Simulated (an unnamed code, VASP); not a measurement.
## One calculation of K6SbP, two programs

```xyz
8
Lattice="0.0000 6.6230 6.6230 6.6230 0.0000 6.6230 6.6230 6.6230 0.0000" Properties=species:S:1:pos:R:3 pbc="T T T"
K     3.1777    6.6230    6.6230
K     6.6230    3.1777    6.6230
K    10.0683    6.6230    6.6230
K     6.6230   10.0683    6.6230
K     6.6230    6.6230    3.1777
K     6.6230    6.6230   10.0683
Sb    6.6230    6.6230    6.6230
P     0.0000    0.0000    0.0000
```

Change from the starting cell: species swapped into the CaPbF6 type (Fm-3m, No. 225).

Alike in both runs: functional PBE; k mesh 6 × 6 × 6; occupations gaussian, width 0.1 eV; no spin polarisation.

The unnamed code relaxed the structure, and its values are those at the end. VASP's run is a single point on that final structure, the one shown.

|  | VASP | unnamed code |
| --- | --- | --- |
| version | VASP 6.6.1 | unnamed code |
| potentials or method | VASP PAW PBE potentials, release 64 (K_sv, Sb, P) | scalar-relativistic, plane waves, PAW |
| plane-wave cutoff (eV) | 520 | 420 |
| valence electrons in the cell | 64 | 74 |

|  | VASP | unnamed code | unnamed code less VASP |
| --- | --- | --- | --- |
| gap on the k mesh at the Fermi level (eV) | none | none | - |
| pressure (GPa) | 0.0 | 0.0 | -0.01 |

A gap of «none» marks a metal or a gap that the smearing closes. The functional is the same, so the differences come from potentials, cutoffs and numerics. VASP's potentials hold 64 valence electrons a cell and the unnamed code's 74, so a difference there can come from the potentials and not from the codes.

Neither program's run includes spin-orbit coupling.

Run times:

- unnamed code: 105 s of wall time on 1 thread of an Arm Neoverse V2, started by `dft run input.yaml --threads 1 --pin off --max-ram 2048MiB --backend cpu --events-out ev --progress --plain --runs-dir out`.

Each time is that of a single run on a host shared with other jobs, which can slow it. The unnamed code's time covers its whole relaxation, of 4 steps. The unnamed code was a development build. These times show the scale of the cost.
